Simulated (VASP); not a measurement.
# ScAl3N4 (Cm) in VASP: a series of runs, part 2 of 2

VASP 6.6.1.

### 5 Single point, PBE

This run uses another cell than the first one, of 11.57 Å³/atom.

Input file INCAR:

```
ALGO = Normal ; EDIFF = 1E-6
ENCUT = 520 ; GGA = PE
ISIF = 2 ; ISMEAR = 0
LASPH = True ; LCHARG = False
LREAL = False ; LWAVE = False
NBANDS = 30 ; NELM = 60
PREC = Accurate ; SIGMA = 0.02
```

Input file KPOINTS:

```
k-points
0
Gamma
  8 8 8
```

Input file POSCAR:

```
ScAl3N4
1.0
   -3.2258116635      0.0000000000      0.0000000000
    0.0000000000      5.6293134963      0.0001898576
    1.6129058318     -2.8148289222     -5.0978328942
Sc Al N
1 3 4
Direct
    0.0047800577      0.3349372175      0.0095601154
    0.5002747102      0.8367862527      0.0005494204
    0.7532901440      0.4166643156      0.5065802880
    0.2456363809      0.9163594374      0.4912727617
    0.8000767317      0.1306713020      0.6001534635
    0.3065379915      0.6433388059      0.6130759830
    0.5679241546      0.2140858845      0.1358483093
    0.0574798293      0.7431567846      0.1149596586
```

Potentials or basis: VASP PAW PBE potentials, release 64 (Sc_sv, Al, N).

Command:

```console
cat potpaw_PBE.64/Sc_sv/POTCAR potpaw_PBE.64/Al/POTCAR potpaw_PBE.64/N/POTCAR > POTCAR
mpirun -np 1 vasp_std > vasp.out
```

OUTCAR:

```text
EDIFF = 1E-6
   ENCUT = 520
   GGA = PE
   ISIF = 2
   ISMEAR = 0
   LASPH = True
   LREAL = False
   NELM = 60
   PREC = Accurate

 ion  position               nearest neighbor table
   1  0.005  0.335  0.010-   7 2.02   7 2.02   8 2.07   5 2.09   4 3.12   3 3.15   3 3.15   3 3.18
                             2 3.21   2 3.21   4 3.22   4 3.22   2 3.28   2 3.28
   2  0.500  0.837  0.001-   7 1.87   8 1.91   8 1.91   6 1.98   4 3.12   4 3.12   3 3.15   3 3.15
                             3 3.17   4 3.21   1 3.21   1 3.21   1 3.28   1 3.28
   3  0.753  0.417  0.507-   7 1.89   5 1.93   6 1.96   6 1.96   2 3.15   2 3.15   1 3.15   1 3.15
                             2 3.17   1 3.18   4 3.21   4 3.21   4 3.28   4 3.28
   4  0.246  0.916  0.491-   8 1.92   5 1.93   5 1.93   6 1.98   1 3.12   2 3.12   2 3.12   2 3.21
                             3 3.21   3 3.21   1 3.22   1 3.22   3 3.28   3 3.28
   5  0.800  0.131  0.600-   4 1.93   4 1.93   3 1.93   1 2.09
   6  0.307  0.643  0.613-   3 1.96   3 1.96   2 1.98   4 1.98
   7  0.568  0.214  0.136-   2 1.87   3 1.89   1 2.02   1 2.02
   8  0.057  0.743  0.115-   2 1.91   2 1.91   4 1.92   1 2.07

  LATTYP: Found a base centered monoclinic cell.
 ALAT       =    11.6459929498
 B/A-ratio  =     0.2769889762
 C/A-ratio  =     0.4833691317
[... 197 lines left out ...]
 cond. band min:       8.4822018292   @ k =   0.0000   0.0000   0.0000
 fundamental gap:      3.5893177776
 Fermi energy:         5.0575920139

 k-point     1 :       0.0000    0.0000    0.0000
  band No.  band energies     occupation
      1     -41.7668      2.00000
      2     -20.5732      2.00000
      3     -20.5593      2.00000
      4     -20.4012      2.00000
      5      -9.3697      2.00000
      6      -7.6080      2.00000
[... 781 lines left out ...]
     29      13.1258      0.00000
     30      14.2197      0.00000

 [... further k-points ...]
[... 5 lines left out ...]
  --------------------------------------------------------------------------------------
  -------------------------------------------------------------------------------------
  Total        0.0417830      0.0598386      0.0669060     -0.0000000      0.0098505     -0.0000000
  in kB        0.7231665      1.0356663      1.1579864     -0.0000000      0.1704896     -0.0000000
  external PRESSURE =       0.9722731 kB  Pullay stress =       0.0000000 kB

 VOLUME and BASIS-vectors are now :
 -----------------------------------------------------------------------------
  energy-cutoff  :      520.00
  volume of cell :       92.57
      direct lattice vectors                 reciprocal lattice vectors
    -3.225811664  0.000000000  0.000000000    -0.309999499  0.000003308 -0.098082719
     0.000000000  5.629313496  0.000189858     0.000000000  0.177644863 -0.098088719
     1.612905832 -2.814828922 -5.097832894     0.000000000  0.000006616 -0.196165438

 POSITION                                       TOTAL-FORCE (eV/Angst)
 -----------------------------------------------------------------------------------
      0.00000      1.85856     -0.04867        -0.000000      0.015839      0.010975
     -1.61291      4.70899     -0.00264        -0.000000     -0.002461      0.001432
     -1.61291      0.91960     -2.58238         0.000000      0.000157     -0.001023
     -0.00000      3.77563     -2.50425        -0.000000      0.001024      0.001856
     -1.61291     -0.95374     -3.05946        -0.000000     -0.000973      0.048411
      0.00000      1.89585     -3.12524         0.000000     -0.001407     -0.007809
     -1.61291      0.82277     -0.69249         0.000000     -0.064200     -0.039399
      0.00000      3.85987     -0.58590         0.000000      0.052021     -0.014442
 -----------------------------------------------------------------------------------
    total drift:                               -0.000008     -0.000474     -0.000582

  FREE ENERGIE OF THE ION-ELECTRON SYSTEM (eV)
  ---------------------------------------------------
  free  energy   TOTEN  =       -61.9359691883 eV

  energy  without entropy=      -61.9359691883  energy(sigma->0) =      -61.93596919
```

stdout:

```text
POSCAR found type information on POSCAR ScAlN
 POSCAR found :  3 types and       8 ions
 scaLAPACK will be used
 LDA part: xc-table for (Slater+PW92), standard interpolation
 POSCAR, INCAR and KPOINTS ok, starting setup
 FFT: planning ... GRIDC
 FFT: planning ... GRID_SOFT
 FFT: planning ... GRID
 WAVECAR not read
 entering main loop
```

Wall time 3.9 min (1 thread of Intel Xeon 8481C, shared host); peak memory 0.48 GiB.

What came out:

```
Free energy            : -61.9360 eV
Pressure               : 0.1 GPa
Largest force          : 0.075 eV/Å
Band gap on the k mesh : 3.59 eV (least direct gap 3.71 eV)
```

Forces on the atoms (eV/Å):
```
Sc   0.000  0.016  0.011
Al   0.000 -0.002  0.001
Al   0.000  0.000 -0.001
Al   0.000  0.001  0.002
N    0.000 -0.001  0.048
N    0.000 -0.001 -0.008
N    0.000 -0.064 -0.039
N    0.000  0.052 -0.014
```

Levels at points of the mesh, in eV from the valence-band top:
| k point | band 18 | band 19 | band 20 | band 21 | band 22 | band 23 |
| --- | --- | --- | --- | --- | --- | --- |
| (0.00, 0.00, 0.00) | -0.47 | -0.38 | -0.12 | 3.59 | 4.48 | 4.85 |
| (0.50, 0.00, 0.00) | -0.87 | -0.35 | -0.20 | 4.38 | 4.69 | 5.06 |
| (0.00, 0.50, 0.00) | -0.63 | -0.33 | -0.24 | 4.55 | 5.41 | 5.60 |
| (0.50, 0.50, 0.00) | -0.91 | -0.24 | -0.01 | 4.24 | 4.45 | 4.93 |
| (0.00, 0.00, 0.50) | -0.66 | -0.43 | -0.34 | 4.39 | 4.65 | 5.45 |
| (0.00, 0.50, 0.50) | -0.87 | -0.12 | -0.02 | 4.70 | 5.14 | 5.54 |

A k mesh can miss the band edges.

### 6 Overview

| task | cell | k mesh | cutoff (eV) | smearing | gap on the mesh (eV) | pressure (GPa) | largest force (eV/Å) |
| --- | --- | --- | --- | --- | --- | --- | --- |
| relaxation of cell and atoms | relaxed from a = 3.221, b = 5.580, c = 6.000 Å, angles 117.7, 105.6, 90.0°, 8 atoms, atomic positions A | 6 × 6 × 6 | 600 | gaussian 0.1 eV | 3.61 | 0.1 | 0.05 |
| single point | a = 3.221, b = 5.580, c = 6.000 Å, angles 117.7, 105.6, 90.0°, 8 atoms, atomic positions A | 6 × 6 × 6 | 520 | gaussian 0.1 eV | 3.73 | 5.9 | 3.33 |
| single point | a = 3.227, b = 5.630, c = 6.040 Å, angles 117.8, 105.5, 90.0°, 8 atoms, atomic positions B | 6 × 6 × 6 | 520 | gaussian 0.1 eV | 3.59 | 0.2 | 0.08 |
| single point | a = 3.226, b = 5.629, c = 6.043 Å, angles 117.8, 105.5, 90.0°, 8 atoms, atomic positions C | 8 × 8 × 8 | 520 | gaussian 0.02 eV | 3.59 | 0.1 | 0.08 |

Alike in all rows: level PBE; potentials or basis VASP PAW PBE potentials, release 64 (Sc_sv, Al, N); no spin polarisation.

Caveats: the relaxation stopped at a loose force limit of 0.05 eV/Å, so its end isn't a converged minimum (at least some runs); the cell stands under pressure (at least some runs); forces of over 1 eV/Å act on the atoms, so gaps and moduli don't describe the material at rest (at least some runs).

Absolute energies hang on the potentials; compare differences alone.
